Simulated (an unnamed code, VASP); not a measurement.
# LaTl in VASP and in the unnamed code

```
La Tl
1.0
     3.97756    0.00000    0.00000
     0.00000    3.97756    0.00000
     0.00000    0.00000    3.97756
La Tl
1 1
Direct
  0.00000 0.00000 0.00000
  0.50000 0.50000 0.50000
```

Alike in both runs: functional r2SCAN; k mesh 10 × 10 × 10; occupations fermi-dirac, width 0.08 eV; no spin polarisation.

The unnamed code relaxed the structure, and its values are those at the end. VASP's run is a single point on that final structure, the one shown.

|  | VASP | unnamed code |
| --- | --- | --- |
| version | VASP 6.6.1 | unnamed code |
| potentials or method | VASP PAW PBE potentials, release 64 (La, Tl_d) | PAW with the unnamed code's default frozen-core files, scalar-relativistic |
| plane-wave cutoff (eV) | 550 | 500 |
| valence electrons in the cell | 24 | 24 |

|  | VASP | unnamed code | unnamed code less VASP |
| --- | --- | --- | --- |
| pressure (GPa) | -0.1 | 0.0 | +0.08 |

VASP's potentials were made for PBE, not for r2SCAN.

Spin-orbit coupling is off throughout.

Run times:

|  | VASP | unnamed code |
| --- | --- | --- |
| wall time | not given | 39 s |
| run on | 1 core | 1 thread |
| processor | AMD EPYC 7R43 (Zen 3) | Arm Neoverse V1 |
| launch command | `mpirun -np 1 vasp_std > vasp.out` | `dft run input.yaml --threads 1 --pin off --max-ram 3072MiB --backend cpu --events-out ev --progress --plain --runs-dir out` |

Each time is that of a single run on a shared host, so it is rough. The unnamed code's time covers its whole relaxation, of 4 steps. The unnamed code was a development build. These times show the scale of the cost.
